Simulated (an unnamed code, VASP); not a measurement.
# Two plane-wave programs on Si

```
CELL_PARAMETERS angstrom
5.77692 -10.00592 0.00000
-11.55384 0.00000 0.00000
0.00000 0.00000 -12.73005
ATOMIC_POSITIONS crystal
Si 0.44444 0.55556 0.46853
Si 0.44444 0.55556 0.96853
Si 0.11111 0.55556 0.46853
Si 0.11111 0.55556 0.96853
Si 0.77778 0.55556 0.46853
Si 0.77778 0.55556 0.96853
Si 0.44444 0.22222 0.46853
Si 0.44444 0.22222 0.96853
Si 0.11111 0.22222 0.46853
Si 0.11111 0.22222 0.96853
Si 0.77778 0.22222 0.46853
Si 0.77778 0.22222 0.96853
Si 0.44444 0.88889 0.46853
Si 0.44444 0.88889 0.96853
Si 0.11111 0.88889 0.46853
Si 0.11111 0.88889 0.96853
Si 0.77778 0.88889 0.46853
Si 0.77778 0.88889 0.96853
Si 0.55556 0.44444 0.21853
Si 0.55556 0.44444 0.71853
Si 0.22222 0.44444 0.21853
Si 0.22222 0.44444 0.71853
Si 0.88889 0.44444 0.21853
Si 0.88889 0.44444 0.71853
Si 0.55556 0.11111 0.21853
Si 0.55556 0.11111 0.71853
Si 0.22222 0.11111 0.21853
Si 0.22222 0.11111 0.71853
Si 0.88889 0.11111 0.21853
Si 0.88889 0.11111 0.71853
Si 0.55556 0.77778 0.21853
Si 0.55556 0.77778 0.71853
Si 0.22222 0.77778 0.21853
Si 0.22222 0.77778 0.71853
Si 0.88889 0.77778 0.21853
Si 0.88889 0.77778 0.71853
Si 0.44444 0.55556 0.28147
Si 0.44444 0.55556 0.78147
Si 0.11111 0.55556 0.28147
Si 0.11111 0.55556 0.78147
Si 0.77778 0.55556 0.28147
Si 0.77778 0.55556 0.78147
Si 0.44444 0.22222 0.28147
Si 0.44444 0.22222 0.78147
Si 0.11111 0.22222 0.28147
Si 0.11111 0.22222 0.78147
Si 0.77778 0.22222 0.28147
Si 0.77778 0.22222 0.78147
Si 0.44444 0.88889 0.28147
Si 0.44444 0.88889 0.78147
Si 0.11111 0.88889 0.28147
Si 0.11111 0.88889 0.78147
Si 0.77778 0.88889 0.28147
Si 0.77778 0.88889 0.78147
Si 0.55556 0.44444 0.03147
Si 0.55556 0.44444 0.53147
Si 0.22222 0.44444 0.03147
Si 0.22222 0.44444 0.53147
Si 0.88889 0.44444 0.03147
Si 0.88889 0.44444 0.53147
Si 0.55556 0.11111 0.03147
Si 0.55556 0.11111 0.53147
Si 0.22222 0.11111 0.03147
Si 0.22222 0.11111 0.53147
Si 0.88889 0.11111 0.03147
Si 0.88889 0.11111 0.53147
Si 0.55556 0.77778 0.03147
Si 0.55556 0.77778 0.53147
Si 0.22222 0.77778 0.03147
Si 0.22222 0.77778 0.53147
Si 0.88889 0.77778 0.03147
Si 0.88889 0.77778 0.53147
```

Alike in both runs: task single point; functional PBE; k mesh 1 × 1 × 1; occupations gaussian, width 0.02 eV; no spin polarisation.

```csv
,VASP,unnamed code
version,VASP 6.6.1,unnamed code
potentials or method,"VASP PAW PBE potentials, release 64 (Si)","scalar-relativistic, plane waves, PAW"
plane-wave cutoff (eV),520,420
valence electrons in the cell,288,288
```

|  | VASP | unnamed code | unnamed code less VASP |
| --- | --- | --- | --- |
| gap on the k mesh at the Fermi level (eV) | 0.74 | 0.73 | -0.002 |
| least direct gap on the mesh (eV) | 0.74 | 0.73 | -0.002 |
| pressure (GPa) | 1.0 | 1.1 | +0.06 |
| traceless stress, the component that is largest in VASP (GPa) | -1.94 | -1.95 | -0.011 |
| rms of the force components (eV/Å) | 0.056 | 0.058 | +0.0023 |

Atom by atom the forces differ by 0.002 eV/Å (rms over components). The functional is the same, so the differences come from potentials, cutoffs and numerics.

The k mesh is coarse, so the values compare programs but aren't converged.

How long it took:

- unnamed code: 3.2 s of wall time on 4 threads of an Intel Xeon 6975P-C (Granite Rapids), started by `dft run input.yaml --threads 4 --pin off --max-ram 10240MiB --backend cpu --events-out ev --progress --plain --runs-dir out`.

Each run was timed once on a shared host, so it is rough. A run may also have computed things that aren't shown. The unnamed code was a development build. These times show the scale of the cost.
